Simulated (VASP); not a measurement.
Write the native input for VASP 6.6.1 that does the following.

```yaml
Task: single point
Functional: PBE
Potentials_or_basis: VASP PAW PBE potentials, release 64 (Na_pv, W_sv, F)
Cutoff: 520 eV
k_mesh: 6 × 6 × 4
Occupations: gaussian, width 0.1 eV
Spin: collinear spin
Starting_moments: "[0.02, 3.43, 0.55, 0.55, 0.55] μB"
Dipole_correction: no
Further_INCAR_settings: ALGO = Normal; EDIFF = 1e-07; NBANDS = 33
```

The structure of NaWF3 lies in POSCAR:

```
NaWF3
1.0
    4.0998500400      0.0000000000      0.0000000000
   -2.0499250200      3.5505742900      0.0000000000
    0.0000000000      0.0000000000      5.3786779300
Na W F
1 1 3
Direct
    0.0000000000      0.0000000000      0.5000000000
    0.0000000000      0.0000000000      0.0000000000
    0.5000000000      0.0000000000      0.5000000000
    0.0000000000      0.5000000000      0.5000000000
    0.5000000000      0.5000000000      0.5000000000
```

The cell was generated, and may not be a known phase.

The input as run:

INCAR

```
  PREC = Accurate
  ENCUT = 520
  EDIFF = 1E-7
  ISMEAR = 0
  SIGMA = 0.1
  LREAL = False
  LASPH = True
  NELM = 150
  ALGO = Normal
  ISIF = 2
  LWAVE = False
  LCHARG = False
  ISPIN = 2
  MAGMOM = 0.02 3.43 0.55 0.55 0.55
  LORBIT = 11
  LMAXMIX = 4
  GGA = PE
  NBANDS = 33
```

KPOINTS

```
Automatic mesh
0
Gamma
  6 6 4
```

Potentials or basis: VASP PAW PBE potentials, release 64 (Na_pv, W_sv, F).

Run with:

```sh
$ cat potpaw_PBE.64/Na_pv/POTCAR potpaw_PBE.64/W_sv/POTCAR potpaw_PBE.64/F/POTCAR > POTCAR
$ mpirun -np 1 vasp_std > vasp.out
```

It gave:

| Property | Result |
| --- | --- |
| Pressure | 16.8 GPa |
| Net moment | 4.97 μB per cell |
| Site moments | Na +0.03; W +3.56; F +0.01 μB |
| Valence electrons inside the program's atomic spheres | Na 6.16; W 11.67; F 5.99 |

Caveat: the stress differs along the axes, from 10 to 20 GPa.

Run time: 120 s on 1 thread of AMD EPYC 9R45 96-Core Processor (Zen 5), with other jobs on the host, peak memory 0.23 GiB.
